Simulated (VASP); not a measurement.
# NaCu: relaxation of cell and atoms with r2SCAN

NaCu:

```
CELL_PARAMETERS angstrom
3.25201 0.00000 0.00000
0.00000 3.25201 0.00000
0.00000 0.00000 3.25201
ATOMIC_POSITIONS crystal
Na 0.00000 0.00000 0.00000
Cu 0.50000 0.50000 0.50000
```

```yaml
Program: VASP 6.6.1
Task: relaxation of cell and atoms
Functional: r2SCAN
Potentials_or_basis: VASP PAW PBE potentials, release 64 (Na_pv, Cu)
Cutoff: 660 eV
k_mesh: 18 × 18 × 18
Occupations: gaussian, width 0.1 eV
Spin: no spin polarisation
Dipole_correction: no
Further_INCAR_settings: ALGO = Normal; EDIFF = 1e-07; IBRION = 2; EDIFFG = -0.01; NSW = 100; ISIF = 3
```

```
Relaxed volume                        : 19.20 Å³/atom
Relaxed cell                          : a = 3.374 Å, b = 3.374 Å, c = 3.374 Å, α = 90.00°, β = 90.00°, γ = 90.00°
Space group after relaxing (to 0.1 Å) : Pm-3m (No. 221)
Energy gained by relaxing             : 18.4 meV/atom
Ionic steps                           : 4
Pressure after relaxing               : 0.0 GPa
Band gap on the k mesh                : zero (bands 9 and 10 overlap by 4.21 eV)
```

Step by step:
```
step  energy change (eV)  largest force (eV/Å)  pressure (GPa)  volume (Å³)
   1              0.0000                0.0000            3.54        34.39
   2             -0.0287                0.0000            1.47        36.32
   3             -0.0366                0.0000            0.35        37.88
   4             -0.0368                0.0000           -0.05        38.40
```

Final structure:
```
Na Cu
1.0
     3.37358    0.00000    0.00000
     0.00000    3.37358    0.00000
     0.00000    0.00000    3.37358
Na Cu
1 1
Direct
  0.00000 0.00000 0.00000
  0.50000 0.50000 0.50000
```

Levels at points of the mesh, in eV from the Fermi level:
| k point | band 5 | band 6 | band 7 | band 8 | band 9 | band 10 | band 11 | band 12 | band 13 |
| --- | --- | --- | --- | --- | --- | --- | --- | --- | --- |
| (0.00, 0.00, 0.00) | -2.58 | -2.58 | -2.01 | -2.01 | -2.01 | 7.59 | 7.59 | 7.59 | 8.78 |
| (0.50, 0.00, 0.00) | -2.48 | -2.19 | -2.19 | -1.99 | -1.33 | -1.23 | 9.34 | 9.34 | 10.84 |
| (0.50, 0.50, 0.00) | -2.61 | -2.18 | -2.18 | -1.82 | 0.45 | 1.03 | 1.03 | 5.40 | 12.40 |
| (0.50, 0.50, 0.50) | -2.52 | -2.52 | -1.81 | -1.81 | 2.98 | 2.98 | 2.98 | 3.80 | 7.07 |

Wall time 44 min on 1 thread of AMD EPYC 9755 128-Core Processor (shared host), peak memory 0.25 GiB.

Caveat: the PAW data sets were made with another functional, which shifts forces and pressure a little.
